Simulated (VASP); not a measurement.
# I in VASP: a series of runs

The runs below take I through single point, with r2SCAN.

Program: VASP 6.6.1. These are calculated values, not measurements. Logs are shortened: lines on timing, memory, paths and dates and some standing lists are left out, and cuts for length are marked.

### Step 1. The cell of the first run

It takes space group R-3m (No. 166, trigonal). The conventional cell has a = 4.796 Å, b = 4.796 Å, c = 6.171 Å, α = 90.00°, β = 90.00°, γ = 120.00°. I (site symmetry -3m) has 6 I at 3.45 Å within 4.5 Å.

### Step 2. Single point, r2SCAN

Contents of POSCAR:

```
I
1.0
    2.3977722811      1.3843544719      2.0568666108
   -2.3977722811      1.3843544719      2.0568666108
    0.0000000000     -2.7687089439      2.0568666107
I
1
Direct
    0.5000000000      0.5000000000      0.5000000000
```

Contents of INCAR.step1:

```
SYSTEM = I
PREC = Accurate ; ENCUT = 520
ISMEAR = 0 ; SIGMA = 0.1
LREAL = .FALSE. ; LASPH = .TRUE.
NELM = 100 ; NBANDS = 10
GGA = PE ; ALGO = Normal
EDIFF = 1E-4 ; LWAVE = .TRUE.
LCHARG = .FALSE.
```

Contents of INCAR.step2:

```
SYSTEM = I
PREC = Accurate ; ENCUT = 520
EDIFF = 1E-6 ; ISMEAR = 0
SIGMA = 0.1 ; LREAL = .FALSE.
LASPH = .TRUE. ; NELM = 100
ALGO = Normal ; ISIF = 2
LWAVE = .FALSE. ; LCHARG = .FALSE.
METAGGA = R2SCAN ; LMIXTAU = .TRUE.
NBANDS = 10 ; ISTART = 1
```

Contents of KPOINTS:

```
regular mesh
0
G
  18 18 18
  0 0 0
```

Potentials or basis: VASP PAW PBE potentials, release 64 (I).

On the command line:

```
> cat potpaw_PBE.64/I/POTCAR > POTCAR
> cp INCAR.step1 INCAR
> mpirun -np 1 vasp_std > vasp.out
> cp INCAR.step2 INCAR
> mpirun -np 1 vasp_std > vasp.out
```

OUTCAR:

```text
SYSTEM = I
   PREC = Accurate
   ENCUT = 520
   EDIFF = 1E-6
   ISMEAR = 0
   LREAL = .FALSE.
   LASPH = .TRUE.
   NELM = 100
   ISIF = 2
   METAGGA = R2SCAN
   ISTART = 1

 ion  position               nearest neighbor table
   1  0.500  0.500  0.500-

  LATTYP: Found a trigonal (rhomboedric) cell.
 ALAT       =     3.4491230002
 COS(alpha) =     0.0334407041

  Lattice vectors:

 A1 = (   2.3977722811,   1.3843544719,   2.0568666108)
 A2 = (  -2.3977722811,   1.3843544719,   2.0568666108)
 A3 = (   0.0000000000,  -2.7687089439,   2.0568666107)

Analysis of symmetry for initial positions (statically):
=====================================================================
 Subroutine PRICEL returns:
 Original cell was already a primitive cell.

 Routine SETGRP: Setting up the symmetry group for a
 trigonal (rhombohedral) supercell.

 Subroutine GETGRP returns: Found 12 space group operations
 (whereof 12 operations were pure point group operations)
 out of a pool of 12 trial point group operations.

The static configuration has the point symmetry D_3d.

Analysis of symmetry for dynamics (positions and initial velocities):
=====================================================================
 Subroutine PRICEL returns:
 Original cell was already a primitive cell.

 Routine SETGRP: Setting up the symmetry group for a
 trigonal (rhombohedral) supercell.

 Subroutine GETGRP returns: Found 12 space group operations
 (whereof 12 operations were pure point group operations)
 out of a pool of 12 trial point group operations.

The dynamic configuration has the point symmetry D_3d.

 Subroutine INISYM returns: Found 12 space group operations
 (whereof 12 operations are pure point group operations),
 and found     1 'primitive' translations

----------------------------------------------------------------------------------------

                                     Primitive cell

  volume of cell :      40.9650

  direct lattice vectors                    reciprocal lattice vectors
     2.397772281  1.384354472  2.056866611     0.208526891  0.120393057  0.162058799
    -2.397772281  1.384354472  2.056866611    -0.208526891  0.120393057  0.162058799
     0.000000000 -2.768708944  2.056866611     0.000000000 -0.240786114  0.162058799

  length of vectors
     3.449123000  3.449123000  3.449123000     0.290243014  0.290243014  0.290243014

[... 81 lines left out ...]
   NSW    =      0    number of steps for IOM
   IBRION =     -1    ionic relax: 0-MD 1-quasi-New 2-CG
   NFREE  =      0    steps in history (QN), initial steepest desc. (CG)
   ISIF   =      2    stress and relaxation
   ISYM   =      2    0-nonsym 1-usesym 2-fastsym
   POTIM  = 0.5000    time-step for ionic-motion
   TEBEG  =    0.0;   TEEND  =   0.0 temperature during run
   PSTRESS=    0.0 pullay stress
   NELECT =       7.0000    total number of electrons
   NUPDOWN=      -1.0000    fix difference up-down
   EMIN   =  10.00;   EMAX   =-10.00  energy-range for DOS
   EFERMI =   0.00;   METHOD = LEGACY
   ISMEAR =     0;   SIGMA  =   0.10  broadening in eV -4-tet -1-fermi 0-gaus
   EFERMI_NEDOS =   21; number of points for ismear=-14 and -15
   IALGO  =     38    algorithm
   IMIX   =      4    mixing-type and parameters
     AMIX     =   0.40;   BMIX     =  1.00
     AMIX_MAG =   1.60;   BMIX_MAG =  1.00
  volume/ion in A,a.u.               =      40.96       276.45
  Fermi-wavevector in a.u.,A,eV,Ry     =   0.908455  1.716731 11.228753  0.825290
  Thomas-Fermi vector in A             =   2.032383
   LORBIT       =      0    0 simple, 1 ext, 2 COOP (PROOUT), +10 PAW based schemes
   METAGGA = R2SCAN    functional components
   LHFCALC =     F    Hartree Fock is set to
   AEXX    =    0.0000 exact exchange contribution
   IVDW    =     0    specifies the selected vdW correction
   LEPSILON=     F    determine dielectric tensor
   LRPA    =     F    only Hartree local field effects (RPA)
 non-spin polarized calculation
 Gauss-broadening in eV      SIGMA  =   0.10
  energy-cutoff  :      520.00
  volume of cell :       40.96
 maximum number of plane-waves:      1120
 NGX is ok and might be reduce to    28

 number of electron       6.9999999 magnetization

 Free energy of the ion-electron system (eV)
  ---------------------------------------------------
  ext. energy  EPLUGINS =         0.00000000
  ---------------------------------------------------
  free energy    TOTEN  =       -24.16779823 eV

  energy without entropy =      -24.16202680  energy(sigma->0) =      -24.16491252

 E-fermi :   3.1367     XC(G=0):  -8.6717

 val. band max:        3.1367087387   @ k =  -0.1111   0.1111   0.0000
 cond. band min:       3.1418529695   @ k =  -0.2778  -0.3889   0.1111
 fundamental gap:      0.0051442308
 Fermi energy:         3.1367388746

 k-point     1 :       0.0000    0.0000    0.0000
  band No.  band energies     occupation
      1     -10.8935      2.00000
      2       2.9291      1.99668
      3       2.9291      1.99668
      4       3.0944      1.45024
      5       9.1672      0.00000
      6      10.2054      0.00000
      7      10.2054      0.00000
      8      19.5592      0.00000
      9      19.5592      0.00000
     10      19.7301      0.00000
[... 287 lines left out ...]
 k-point    24 :      -0.2222    0.0556    0.0000
  band No.  band energies     occupation
      1     -10.5389      2.00000
      2       0.5962      2.00000
      3       2.9873      1.96541
      4       3.2791      0.04412
      5      10.1722      0.00000
      6      10.8440      0.00000
      7      13.3262      0.00000
      8      16.1522      0.00000
      9      16.2703      0.00000
     10      18.1823      0.00000

 [... further k-points ...]

------------------------ aborting loop because EDIFF is reached ----------------------------------------

  FORCE on cell =-STRESS in cart. coord.  units (eV):
  Direction    XX          YY          ZZ          XY          YZ          ZX
  --------------------------------------------------------------------------------------
  -------------------------------------------------------------------------------------
  Total        0.0022585      0.0022585     -0.0074180      0.0000000      0.0000000      0.0000000
  in kB        0.0883303      0.0883303     -0.2901233      0.0000000      0.0000000      0.0000000
  external PRESSURE =      -0.0378209 kB  Pullay stress =       0.0000000 kB

 VOLUME and BASIS-vectors are now :
 -----------------------------------------------------------------------------
  energy-cutoff  :      520.00
  volume of cell :       40.96
      direct lattice vectors                 reciprocal lattice vectors
     2.397772281  1.384354472  2.056866611     0.208526891  0.120393057  0.162058799
    -2.397772281  1.384354472  2.056866611    -0.208526891  0.120393057  0.162058799
     0.000000000 -2.768708944  2.056866611     0.000000000 -0.240786114  0.162058799

 POSITION                                       TOTAL-FORCE (eV/Angst)
 -----------------------------------------------------------------------------------
      0.00000     -0.00000      3.08530         0.000000      0.000000      0.000000
 -----------------------------------------------------------------------------------
    total drift:                               -0.000000     -0.000000      0.000000

  FREE ENERGIE OF THE ION-ELECTRON SYSTEM (eV)
  ---------------------------------------------------
  free  energy   TOTEN  =       -24.1677982334 eV

  energy  without entropy=      -24.1620268039  energy(sigma->0) =      -24.16491252
```

OUTCAR.step1:

```text
SYSTEM = I
   PREC = Accurate
   ENCUT = 520
   ISMEAR = 0
   LREAL = .FALSE.
   LASPH = .TRUE.
[... 530 lines left out ...]
 POSITION                                       TOTAL-FORCE (eV/Angst)
 -----------------------------------------------------------------------------------
      0.00000     -0.00000      3.08530         0.000000     -0.000000      0.000000
 -----------------------------------------------------------------------------------
    total drift:                               -0.000000     -0.000000      0.000000

  FREE ENERGIE OF THE ION-ELECTRON SYSTEM (eV)
  ---------------------------------------------------
  free  energy   TOTEN  =        -1.2015719126 eV

  energy  without entropy=       -1.1955925470  energy(sigma->0) =       -1.19858223
```

Run time: 6.6 min. Hardware: 1 thread of AMD EPYC 9R45 (Zen 5), shared host; peak memory 0.31 GiB.

What came out:

| Quantity | Value |
| --- | --- |
| Free energy | -24.1678 eV |
| Pressure | 0.0 GPa |
| Band gap on the k mesh | zero (an odd number of electrons rules out a gap without spin polarisation) |

Levels at points of the mesh, in eV from the Fermi level:
| k point | band 1 | band 2 | band 3 | band 4 | band 5 | band 6 | band 7 | band 8 |
| --- | --- | --- | --- | --- | --- | --- | --- | --- |
| (0.00, 0.00, 0.00) | -14.03 | -0.21 | -0.21 | -0.04 | 6.03 | 7.07 | 7.07 | 16.42 |
| (0.50, 0.00, 0.00) | -13.13 | -4.84 | 0.49 | 0.59 | 8.36 | 8.61 | 9.96 | 11.03 |
| (0.50, 0.50, 0.00) | -12.24 | -3.99 | -3.78 | 1.18 | 4.10 | 10.03 | 12.35 | 12.54 |
| (0.50, 0.50, 0.50) | -11.36 | -3.24 | -2.94 | -2.94 | 5.71 | 6.14 | 6.14 | 8.99 |

Caveat: the PAW data sets were made with another functional, which shifts forces and pressure a little; spin-orbit coupling is left out, which moves the levels of the heavy elements; an odd number of electrons without spin polarisation forces a metal; a magnetic or distorted state may lie lower.

### Step 3. Single point, r2SCAN

Contents of POSCAR:

```
I
1.0
    4.7892859438      0.0000000001      0.0000000000
   -2.3946429719      4.1476432933      0.0000000000
    0.0000000000      0.0000000000      6.1664815721
I
3
Direct
    0.3336959757      0.0000000000      0.3333333333
    0.0000000000      0.3336959757      0.6666666667
    0.6663040243      0.6663040243      0.0000000000
```

Changes to INCAR.step1 since step 2:

```diff
@@ -4,3 +4,3 @@
 LREAL = .FALSE. ; LASPH = .TRUE.
-NELM = 100 ; NBANDS = 10
+NELM = 100 ; NBANDS = 18
 GGA = PE ; ALGO = Normal
```

Changes to INCAR.step2 since step 2:

```diff
@@ -8,2 +8,2 @@
 METAGGA = R2SCAN ; LMIXTAU = .TRUE.
-NBANDS = 10 ; ISTART = 1
+NBANDS = 18 ; ISTART = 1
```

Contents of KPOINTS:

```
regular mesh
0
G
  6 6 4
  0 0 0
```

Potentials or basis: VASP PAW PBE potentials, release 64 (I).

On the command line:

```
> cat potpaw_PBE.64/I/POTCAR > POTCAR
> cp INCAR.step1 INCAR
> mpirun -np 1 vasp_std > vasp.out
> cp INCAR.step2 INCAR
> mpirun -np 1 vasp_std > vasp.out
```

OUTCAR:

```text
SYSTEM = I
   PREC = Accurate
   ENCUT = 520
   EDIFF = 1E-6
   ISMEAR = 0
   LREAL = .FALSE.
   LASPH = .TRUE.
   NELM = 100
   ISIF = 2
   METAGGA = R2SCAN
   ISTART = 1

 ion  position               nearest neighbor table
   1  0.334  0.000  0.333-   3 3.44   3 3.44   2 3.44   2 3.44   3 3.45   2 3.45
   2  0.000  0.334  0.667-   3 3.44   3 3.44   1 3.44   1 3.44   3 3.45   1 3.45
   3  0.666  0.666  0.000-   1 3.44   2 3.44   1 3.44   2 3.44   2 3.45   1 3.45

  LATTYP: Found a hexagonal cell.
 ALAT       =     4.7892859438
 C/A-ratio  =     1.2875576118

  Lattice vectors:

 A1 = (   4.7892859438,   0.0000000001,   0.0000000000)
 A2 = (  -2.3946429719,   4.1476432933,   0.0000000000)
 A3 = (   0.0000000000,   0.0000000000,   6.1664815721)

Analysis of symmetry for initial positions (statically):
=====================================================================
 Subroutine PRICEL returns:
 Original cell was already a primitive cell.

 Routine SETGRP: Setting up the symmetry group for a
 hexagonal supercell.

 Subroutine GETGRP returns: Found  6 space group operations
[... 167 lines left out ...]

 E-fermi :   3.1936     XC(G=0):  -8.6867

 val. band max:        3.1760925141   @ k =  -0.1667   0.5000   0.2500
 cond. band min:       3.2118497596   @ k =   0.5000   0.0000   0.2500
 fundamental gap:      0.0357572455
 Fermi energy:         3.1935865944

 k-point     1 :       0.0000    0.0000    0.0000
  band No.  band energies     occupation
      1     -10.8758      2.00000
      2      -8.9914      2.00000
      3      -8.9914      2.00000
      4       0.4479      2.00000
      5       0.4479      2.00000
      6       0.6158      2.00000
[... 481 lines left out ...]
      5      -1.2734      2.00000
      6      -1.2734      2.00000
[... 10 lines left out ...]
     17      11.7170      0.00000
     18      11.7198      0.00000

------------------------ aborting loop because EDIFF is reached ----------------------------------------

  FORCE on cell =-STRESS in cart. coord.  units (eV):
  Direction    XX          YY          ZZ          XY          YZ          ZX
  --------------------------------------------------------------------------------------
  -------------------------------------------------------------------------------------
  Total        0.0235040      0.0235040      0.0927263      0.0000000     -0.0000000      0.0000000
  in kB        0.3074274      0.3074274      1.2128410      0.0000000     -0.0000000      0.0000000
  external PRESSURE =       0.6092320 kB  Pullay stress =       0.0000000 kB

 VOLUME and BASIS-vectors are now :
 -----------------------------------------------------------------------------
  energy-cutoff  :      520.00
  volume of cell :      122.49
      direct lattice vectors                 reciprocal lattice vectors
     4.789285944  0.000000000  0.000000000     0.208799393  0.120550386  0.000000000
    -2.394642972  4.147643293  0.000000000    -0.000000000  0.241100772  0.000000000
     0.000000000  0.000000000  6.166481572     0.000000000  0.000000000  0.162167030

 POSITION                                       TOTAL-FORCE (eV/Angst)
 -----------------------------------------------------------------------------------
      1.59817      0.00000      2.05549        -0.005180     -0.000000     -0.000000
     -0.79908      1.38405      4.11099         0.002590     -0.004486      0.000000
      1.59556      2.76359      0.00000         0.002590      0.004486      0.000000
 -----------------------------------------------------------------------------------
    total drift:                                0.000000     -0.000000      0.000000

  FREE ENERGIE OF THE ION-ELECTRON SYSTEM (eV)
  ---------------------------------------------------
  free  energy   TOTEN  =       -72.5087241441 eV

  energy  without entropy=      -72.4914903509  energy(sigma->0) =      -72.50010725
```

Wall time 2.1 min (1 thread of AMD EPYC 9R45 (Zen 5), shared host); peak memory 0.23 GiB.

Results:

- Free energy: -72.5087 eV
- Pressure: 0.1 GPa
- Largest force: 0.005 eV/Å
- Band gap on the k mesh: zero (an odd number of electrons rules out a gap without spin polarisation)

Forces on the atoms (eV/Å):
```
I   -0.005  0.000  0.000
I    0.003 -0.004  0.000
I    0.003  0.004  0.000
```

Stress tensor (GPa, compression positive):
```
0.03 0.00 0.00
0.00 0.03 0.00
0.00 0.00 0.12
```

Levels at points of the mesh, in eV from the Fermi level:
```
           k point  band 7  band 8  band 9  band 10  band 11  band 12  band 13  band 14  band 15  band 16
(0.00, 0.00, 0.00)   -2.57   -2.57   -2.57    -0.23    -0.23    -0.06     6.02     6.30     6.30     7.04
(0.50, 0.00, 0.00)   -3.63   -1.01   -1.01    -1.00    -1.00     1.17     4.06     7.99     7.99     9.53
(0.00, 0.00, 0.50)   -1.35   -1.35   -1.33    -1.32    -1.32    -1.32     5.67     6.11     6.11     8.04
(0.50, 0.00, 0.50)   -3.03   -3.03   -0.72    -0.72     0.47     0.58     5.95     5.95     8.33     8.60
```

Caveat: the PAW data sets were made with another functional, which shifts forces and pressure a little; spin-orbit coupling is left out, which moves the levels of the heavy elements; an odd number of electrons without spin polarisation forces a metal; a magnetic or distorted state may lie lower.

The gap in the log of VASP goes by the Fermi energy; the results here count the filled bands.